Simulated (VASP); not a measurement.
Set up this calculation in VASP 6.6.1, as the native input.

| Quantity | Value |
| --- | --- |
| Task | single point |
| Functional | PBE |
| Dispersion | D3(BJ) |
| Potentials or basis | VASP PAW PBE potentials, release 64 (Zr_sv, S) |
| Cutoff | 400 eV |
| k mesh | 12 × 12 × 1 |
| Occupations | gaussian, width 0.02 eV |
| Spin | no spin polarisation |
| Dipole correction | yes |
| Further INCAR settings | ALGO = Normal; EDIFF = 1e-06; NBANDS = 19; NELMDL = -8 |

The structure of ZrS2 lies in POSCAR:

```
ZrS2
1.0
    3.6486063050      0.0000000000      0.0000000000
   -1.8243031525      3.1597857485      0.0000000000
    0.0000000000      0.0000000000     32.0000000000
Zr S
1 2
Direct
    0.0000000000      0.0000000000      0.5000000000
    0.3333333333      0.6666666667      0.5455904720
    0.6666666667      0.3333333333      0.4544095280
```

The input as run:

INCAR

```
SYSTEM = ZrS2
ALGO = Normal ; DIPOL = 0.5 0.5 0.500
EDIFF = 1E-6 ; ENCUT = 400
GGA = PE ; GGA_COMPAT = .FALSE.
IDIPOL = 3 ; ISIF = 2
ISMEAR = 0 ; IVDW = 12
LASPH = .TRUE. ; LCHARG = .FALSE.
LDIPOL = .TRUE. ; LREAL = .FALSE.
LWAVE = .FALSE. ; NBANDS = 19
NELM = 120 ; NELMDL = -8
PREC = Accurate ; SIGMA = 0.02
```

KPOINTS

```
k-points
0
G
  12 12 1
  0 0 0
```

Potentials or basis: VASP PAW PBE potentials, release 64 (Zr_sv, S).

Command:

```console
$ cat potpaw_PBE.64/Zr_sv/POTCAR potpaw_PBE.64/S/POTCAR > POTCAR
$ mpirun -np 1 vasp_std > vasp.out
```

Results of the run:

```yaml
Largest_force: 0.007 eV/Å
Band_gap_on_the_k_mesh: 1.10 eV (least direct gap 1.69 eV)
Dispersion_energy_per_atom: -0.246 eV
```

It took 2.2 min on 1 thread of Intel Xeon 8481C (shared host), peak memory 0.39 GiB.
